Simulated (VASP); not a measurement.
# PrHRh3 (R-3m) in VASP: notebook, part 2 of 2

VASP 6.6.1. Earlier steps stand in the parts before.

## Step 3: Single point, PBE

This run uses another cell than the first one, of 22.01 Å³/atom.

The input, INCAR:

```
  PREC = Accurate
  ENCUT = 600
  EDIFF = 1E-6
  ISMEAR = 0
  SIGMA = 0.2
  LREAL = F
  LASPH = T
  NELM = 200
  ALGO = Normal
  ISIF = 2
  LWAVE = F
  LCHARG = F
  GGA = PE
  NBANDS = 38
  GGA_COMPAT = F
  LMAXMIX = 6
```

The input, KPOINTS:

```
Automatic mesh
0
Gamma
  4 4 4
```

The input, POSCAR:

```
PrHRh3
1.0
    2.4992104698      1.4429198375      5.0864413578
   -2.4992104698      1.4429198375      5.0864413578
    0.0000000000     -2.8858396751      5.0864413578
Pr H Rh
1 1 3
Direct
    0.0000000000      0.0000000000      0.0000000000
    0.5000000000      0.5000000000      0.5000000000
    0.0000000000      0.0000000000      0.5000000000
    0.5000000000      0.0000000000      0.0000000000
    0.0000000000      0.5000000000      0.0000000000
```

Potentials or basis: VASP PAW PBE potentials, release 64 (Pr, H, Rh_pv).

Run with:

```
$ cat potpaw_PBE.64/Pr/POTCAR potpaw_PBE.64/H/POTCAR potpaw_PBE.64/Rh_pv/POTCAR > POTCAR
$ mpirun -np 1 vasp_std > vasp.out
```

OUTCAR:

```text
PREC = Accurate
   ENCUT = 600
   EDIFF = 1E-6
   ISMEAR = 0
   LREAL = F
   LASPH = T
   NELM = 200
   ISIF = 2
   GGA = PE

 ion  position               nearest neighbor table
   1  0.000  0.000  0.000-   4 2.92   5 2.92   5 2.92   4 2.92   3 2.92   3 2.92
   2  0.500  0.500  0.500-
   3  0.000  0.000  0.500-   4 2.50   5 2.50   5 2.50   4 2.50   1 2.92   1 2.92
   4  0.500  0.000  0.000-   5 2.50   5 2.50   3 2.50   3 2.50   1 2.92   1 2.92
   5  0.000  0.500  0.000-   4 2.50   4 2.50   3 2.50   3 2.50   1 2.92   1 2.92

  LATTYP: Found a trigonal (rhomboedric) cell.
 ALAT       =     5.8480728720
 COS(alpha) =     0.6347332777

  Lattice vectors:

 A1 = (   2.4992104698,   1.4429198375,   5.0864413578)
 A2 = (  -2.4992104698,   1.4429198375,   5.0864413578)
 A3 = (   0.0000000000,  -2.8858396751,   5.0864413578)

Analysis of symmetry for initial positions (statically):
=====================================================================
 Subroutine PRICEL returns:
 Original cell was already a primitive cell.

 Routine SETGRP: Setting up the symmetry group for a
 trigonal (rhombohedral) supercell.

 Subroutine GETGRP returns: Found 12 space group operations
 (whereof 12 operations were pure point group operations)
 out of a pool of 12 trial point group operations.

The static configuration has the point symmetry D_3d.

Analysis of symmetry for dynamics (positions and initial velocities):
=====================================================================
 Subroutine PRICEL returns:
 Original cell was already a primitive cell.

 Routine SETGRP: Setting up the symmetry group for a
 trigonal (rhombohedral) supercell.

 Subroutine GETGRP returns: Found 12 space group operations
 (whereof 12 operations were pure point group operations)
[... 113 lines left out ...]
   IALGO  =     38    algorithm
   IMIX   =      4    mixing-type and parameters
     AMIX     =   0.40;   BMIX     =  1.00
     AMIX_MAG =   1.60;   BMIX_MAG =  1.00
  volume/ion in A,a.u.               =      22.01       148.54
  Fermi-wavevector in a.u.,A,eV,Ry     =   1.329909  2.513164 24.064067  1.768659
  Thomas-Fermi vector in A             =   2.459036
   LORBIT       =      0    0 simple, 1 ext, 2 COOP (PROOUT), +10 PAW based schemes
   GGA     = PE    functional components
   LHFCALC =     F    Hartree Fock is set to
   AEXX    =    0.0000 exact exchange contribution
   IVDW    =     0    specifies the selected vdW correction
   LEPSILON=     F    determine dielectric tensor
   LRPA    =     F    only Hartree local field effects (RPA)
 non-spin polarized calculation
 Gauss-broadening in eV      SIGMA  =   0.20
  energy-cutoff  :      600.00
  volume of cell :      110.06
 maximum number of plane-waves:      3690
 NGX is ok and might be reduce to    48

 number of electron      59.0000000 magnetization

 Free energy of the ion-electron system (eV)
  ---------------------------------------------------
  ext. energy  EPLUGINS =         0.00000000
  ---------------------------------------------------
  free energy    TOTEN  =       -27.77955327 eV

  energy without entropy =      -27.36954998  energy(sigma->0) =      -27.57455162

 E-fermi :   5.2777     XC(G=0):  -9.9693

 val. band max:        5.2532856166   @ k =   0.5000   0.5000   0.5000
 cond. band min:       5.2848959476   @ k =   0.2500   0.0000   0.0000
 fundamental gap:      0.0316103310
 Fermi energy:         5.2776593416

 k-point     1 :       0.0000    0.0000    0.0000
  band No.  band energies     occupation
      1     -41.7255      2.00000
      2     -41.1508      2.00000
      3     -41.1508      2.00000
      4     -40.7447      2.00000
      5     -40.6556      2.00000
      6     -40.6556      2.00000
[... 522 lines left out ...]
     37       6.0306      0.00000
     38       6.5110      0.00000

------------------------ aborting loop because EDIFF is reached ----------------------------------------

  FORCE on cell =-STRESS in cart. coord.  units (eV):
  Direction    XX          YY          ZZ          XY          YZ          ZX
  --------------------------------------------------------------------------------------
  -------------------------------------------------------------------------------------
  Total        0.1125200      0.1125200     -5.5046444      0.0000000      0.0000000      0.0000000
  in kB        1.6380603      1.6380603    -80.1363433      0.0000000      0.0000000      0.0000000
  external PRESSURE =     -25.6200743 kB  Pullay stress =       0.0000000 kB

 VOLUME and BASIS-vectors are now :
 -----------------------------------------------------------------------------
  energy-cutoff  :      600.00
  volume of cell :      110.06
      direct lattice vectors                 reciprocal lattice vectors
     2.499210470  1.442919838  5.086441358     0.200063182  0.115506532  0.065533702
    -2.499210470  1.442919838  5.086441358    -0.200063182  0.115506532  0.065533702
     0.000000000 -2.885839675  5.086441358     0.000000000 -0.231013064  0.065533702

 POSITION                                       TOTAL-FORCE (eV/Angst)
 -----------------------------------------------------------------------------------
      0.00000      0.00000      0.00000        -0.000000     -0.000000     -0.000000
      0.00000     -0.00000      7.62966        -0.000000     -0.000000     -0.000000
      0.00000     -1.44292      2.54322         0.000000      0.000000      0.000000
      1.24961      0.72146      2.54322        -0.000000     -0.000000      0.000000
     -1.24961      0.72146      2.54322        -0.000000     -0.000000     -0.000000
 -----------------------------------------------------------------------------------
    total drift:                                0.000000     -0.000000      0.000000

  FREE ENERGIE OF THE ION-ELECTRON SYSTEM (eV)
  ---------------------------------------------------
  free  energy   TOTEN  =       -27.7795532658 eV

  energy  without entropy=      -27.3695499800  energy(sigma->0) =      -27.57455162
```

It took 4.9 min on 1 thread of Intel Xeon 8481C, shared host; peak memory 0.37 GiB.

Results:

```
Free energy            : -27.7796 eV
Pressure               : -2.6 GPa
Band gap on the k mesh : zero (an odd number of electrons rules out a gap without spin polarisation)
```

Levels at points of the mesh, in eV from the Fermi level:
| k point | band 27 | band 28 | band 29 | band 30 | band 31 | band 32 |
| --- | --- | --- | --- | --- | --- | --- |
| (0.00, 0.00, 0.00) | 0.02 | 0.08 | 0.08 | 0.08 | 0.08 | 0.10 |
| (0.50, 0.00, 0.00) | -1.55 | -1.19 | -0.26 | 0.03 | 0.10 | 0.13 |
| (0.50, 0.50, 0.00) | -1.17 | -1.05 | -0.29 | -0.05 | 0.14 | 0.16 |
| (0.50, 0.50, 0.50) | -0.15 | -0.02 | -0.02 | 0.14 | 0.27 | 0.29 |

Caveat: the k points lie up to 0.38 Å⁻¹ apart, too coarse for converged energies and pressures of a metal; spin-orbit coupling is left out, which moves the levels of the heavy elements; semilocal functionals describe open f shells poorly, which spoils levels, moments and volumes. Spin polarisation is off, so any magnetic state and its effect on volume and gap are missing.

The gap in the log of VASP goes by the Fermi energy; the results here count the filled bands.